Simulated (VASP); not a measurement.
Set up this calculation in VASP 6.6.1, as the native input.

| Quantity | Value |
| --- | --- |
| Task | single point |
| Functional | r2SCAN |
| Potentials or basis | VASP PAW PBE potentials, release 64 (Rb_sv, Br) |
| Cutoff | 520 eV |
| k mesh | 6 × 6 × 6 |
| Occupations | gaussian, width 0.02 eV |
| Spin | no spin polarisation |
| Dipole correction | no |
| Further INCAR settings | ALGO = Normal; EDIFF = 1e-06; NBANDS = 15 |

Crystal: RbBr.

```
Rb Br
1.0
     4.10181    0.00000    0.00000
     0.00000    4.10181    0.00000
     0.00000    0.00000    4.31175
Rb Br
1 1
Direct
  0.00000 0.00000 0.00000
  0.50000 0.50000 0.50000
```

This cell differs from its parent crystal: uniaxial strain along c: +4.5 %, then relaxed in part.

The input as run:

POSCAR

```
RbBr
1.0
    4.1018092052      0.0000000000      0.0000000000
    0.0000000000      4.1018092052      0.0000000000
    0.0000000000      0.0000000000      4.3117507785
Rb Br
1 1
Direct
    0.0000000000      0.0000000000      0.0000000000
    0.5000000000      0.5000000000      0.5000000000
```

INCAR.step1

```
SYSTEM = RbBr
PREC = Accurate ; ENCUT = 520
ISMEAR = 0 ; SIGMA = 0.02
LREAL = .FALSE. ; LASPH = .TRUE.
NELM = 100 ; NBANDS = 15
GGA = PE ; ALGO = Normal
EDIFF = 1E-4 ; LWAVE = .TRUE.
LCHARG = .FALSE.
```

INCAR.step2

```
SYSTEM = RbBr
PREC = Accurate ; ENCUT = 520
EDIFF = 1E-6 ; ISMEAR = 0
SIGMA = 0.02 ; LREAL = .FALSE.
LASPH = .TRUE. ; NELM = 100
ALGO = Normal ; ISIF = 2
LWAVE = .FALSE. ; LCHARG = .FALSE.
METAGGA = R2SCAN ; LMIXTAU = .TRUE.
NBANDS = 15 ; ISTART = 1
```

KPOINTS

```
Automatic mesh
0
G
  6 6 6
  0 0 0
```

Potentials or basis: VASP PAW PBE potentials, release 64 (Rb_sv, Br).

Run with:

```bash
$ cat potpaw_PBE.64/Rb_sv/POTCAR potpaw_PBE.64/Br/POTCAR > POTCAR
$ cp INCAR.step1 INCAR
$ mpirun -np 1 vasp_std > vasp.out
$ cp INCAR.step2 INCAR
$ mpirun -np 1 vasp_std > vasp.out
```

Results of the run:

```yaml
Pressure: -0.5 GPa
Band_gap_on_the_k_mesh: 4.60 eV (least direct gap 4.75 eV)
```

Caveat: the cell differs from its parent crystal (uniaxial strain along c: +4.5 %, then relaxed in part); the PAW data sets were made with another functional, which shifts forces and pressure a little.

It took 45 s on 1 thread of Intel(R) Xeon(R) 6975P-C (Granite Rapids), with other jobs on the host, peak memory 0.19 GiB.
